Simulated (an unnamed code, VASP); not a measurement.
**WS2: VASP beside the unnamed code**

```
CELL_PARAMETERS angstrom
0.00000 5.42260 0.00000
-4.69611 -2.71130 0.00000
0.00000 0.00000 26.71969
ATOMIC_POSITIONS crystal
S 0.16667 0.33333 0.59696
S 0.83333 0.66667 0.59684
S 0.50000 0.00000 0.59934
S 0.16667 0.33333 0.71612
S 0.83333 0.66667 0.71606
S 0.50000 0.00000 0.71584
W 0.49984 0.66530 0.65733
W 0.16545 0.00016 0.65733
W 0.83470 0.33455 0.65733
```

Alike in both runs: task single point; functional PBEsol; dispersion D4; k mesh 12 × 12 × 1; occupations gaussian, width 0.04 eV; no spin polarisation.

|  | VASP | unnamed code |
| --- | --- | --- |
| version | VASP 6.6.1 | unnamed code |
| potentials or method | VASP PAW PBE potentials, release 64 (S, W_sv) | scalar-relativistic, plane waves, PAW |
| plane-wave cutoff (eV) | 400 | 420 |
| valence electrons in the cell | 78 | 78 |

The unnamed code gave:

| Property | Result |
| --- | --- |
| gap on the k mesh at the Fermi level (eV) | 1.95 |
| least direct gap on the mesh (eV) | 2.03 |
| rms of the force components (eV/Å) | 0.238 |

Problem. What did VASP give for the same quantities?

Solution. gap on the k mesh at the Fermi level (eV): 1.95; least direct gap on the mesh (eV): 2.03; rms of the force components (eV/Å): 0.234.

VASP's potentials were made for PBE, not for PBEsol, and the unnamed code warns of the same on its side.

Spin-orbit coupling is off throughout.

Cost of the runs:

- unnamed code: 39 s of wall time on 2 threads of an AMD EPYC 7R13 (Zen 3), started by `dft run input.yaml --threads 2 --pin off --max-ram 32768MiB --backend cpu --events-out ev --progress --plain --runs-dir out`.

Each time is that of a single run on a shared host, so it is rough. A time includes anything else that the run computed. The unnamed code was a development build.
